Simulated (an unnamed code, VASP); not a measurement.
## One calculation of WC, two programs

Contents of POSCAR:

```
WC
1.0
    0.0000000000      2.1926840000      2.1926840000
    2.1926840000      0.0000000000      2.1926840000
    2.1926840000      2.1926840000      0.0000000000
W C
1 1
Direct
    0.0000000000      0.0000000000      0.0000000000
    0.5000000000      0.5000000000      0.5000000000
```

INCAR.step1

```
ALGO = Normal
EDIFF = 1E-5
ENCUT = 1430
GGA = PE
GGA_COMPAT = F
ISMEAR = -1
LASPH = T
LCHARG = F
LREAL = F
LWAVE = T
NBANDS = 16
NELM = 120
PREC = Accurate
SIGMA = 0.1
```

Contents of INCAR.step2:

```
ALGO = Normal
EDIFF = 1E-6
ENCUT = 1430
GGA_COMPAT = F
ISIF = 2
ISMEAR = -1
ISTART = 1
LASPH = T
LCHARG = T
LELF = T
LMIXTAU = T
LREAL = F
LVHAR = T
LWAVE = F
METAGGA = R2SCAN
NBANDS = 16
NELM = 120
PREC = Accurate
SIGMA = 0.1
```

KPOINTS

```
k-points
0
Gamma
  11 11 11
```

Input for the unnamed code:

```yaml
crystal:
  lattice:
    - [0.0, 2.192684, 2.192684]
    - [2.192684, 0.0, 2.192684]
    - [2.192684, 2.192684, 0.0]
  atoms:
    - { symbol: W, position: [0.0, 0.0, 0.0] }
    - { symbol: C, position: [0.5, 0.5, 0.5] }
basis:
  ecutwfc: 600.0
kpoints:
  mp_grid:
    grid: [11, 11, 11]
hamiltonian:
  xc: r2scan
scf:
  occupations:
    method: fermi_dirac
    width: 0.1
output:
  stress: true
```

Alike in both runs: task single point; functional r2SCAN; k mesh 11 × 11 × 11; occupations fermi-dirac, width 0.1 eV; no spin polarisation.

```csv
,VASP,unnamed code
version,VASP 6.6.1,unnamed code
potentials or method,"VASP PAW PBE potentials, release 64 (W_sv, C_h), cutoff 1430 eV","plane waves, PAW"
valence electrons in the cell,18,18
```

The unnamed code gave:

| Quantity | Value |
| --- | --- |
| pressure (GPa) | -5.0 |

Question: Which values does VASP return?

Answer: Pressure (GPa): -3.5.

VASP's potentials were made for PBE, not for r2SCAN.

Neither program's run includes spin-orbit coupling.

Time and hardware:

|  | unnamed code | VASP |
| --- | --- | --- |
| wall time | 3.9 s | not given |
| run on | 1 thread | 1 core |
| processor | Arm Neoverse V2 | Intel Xeon 6975P-C (Granite Rapids) |
| launch command | not recorded | `mpirun -np 1 vasp_std > vasp.out` |

Each time is that of a single run on a shared host, so it is rough. A run may also have computed things that aren't shown. The unnamed code was a development build.
